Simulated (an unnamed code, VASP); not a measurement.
**Si2W in VASP and in the unnamed code**

```
Si W
1.0
    -1.52281    1.64101    3.94000
     1.64101   -1.52281    3.94000
     1.57099    1.57099   -3.89182
Si W
2 1
Direct
  0.33300 0.33300 0.00000
  0.66700 0.66700 0.00000
  0.00000 0.00000 0.00000
```

Change from the starting cell: equal xy, yz and zx shear strains of +3 %, crystal datasets.

Alike in both runs: task electric field gradients; functional LDA; k mesh 11 × 11 × 14; occupations fermi-dirac, width 0.05 eV; no spin polarisation.

|  | VASP | unnamed code |
| --- | --- | --- |
| version | VASP 6.6.1 | unnamed code |
| potentials or method | VASP PAW LDA potentials, release 64 (Si, W_sv), cutoff 520 eV | all-electron PAW with datasets made for the crystal, scalar-relativistic |

|  | VASP | unnamed code | unnamed code less VASP |
| --- | --- | --- | --- |
| pressure (GPa) | -5.8 | -6.6 | -0.76 |
| traceless stress, the component that is largest in VASP (GPa) | -5.53 | -5.50 | +0.032 |
| rms of the force components (eV/Å) | 0.140 | 0.147 | +0.0067 |
| size of Vzz on the site where it differs most (V/Å²) | 140.2 | 161.4 | +21.18 |

LDA's correlation is that of Perdew and Zunger in VASP and of Perdew and Wang (1992) in the unnamed code. Atom by atom the forces differ by 0.007 eV/Å (rms over components). The unnamed code ran all-electron here, and VASP with PAW potentials.

Neither program's run includes spin-orbit coupling.

Cost of the runs:

|  | VASP | unnamed code |
| --- | --- | --- |
| wall time | not given | 41 s |
| run on | 1 core | 1 thread |
| processor | Intel Xeon Platinum 8488C (Sapphire Rapids) | Intel Xeon 6975P-C (Granite Rapids) |
| launch command | `mpirun -np 1 vasp_std > vasp.out` | `dft run input.yaml --threads 1 --pin off --max-ram 6144MiB --backend cpu --events-out ev --progress --plain --runs-dir out` |

Each run was timed once on a shared host, so it is rough. A run may also have computed things that aren't shown. The unnamed code was a development build. These times show the scale of the cost.
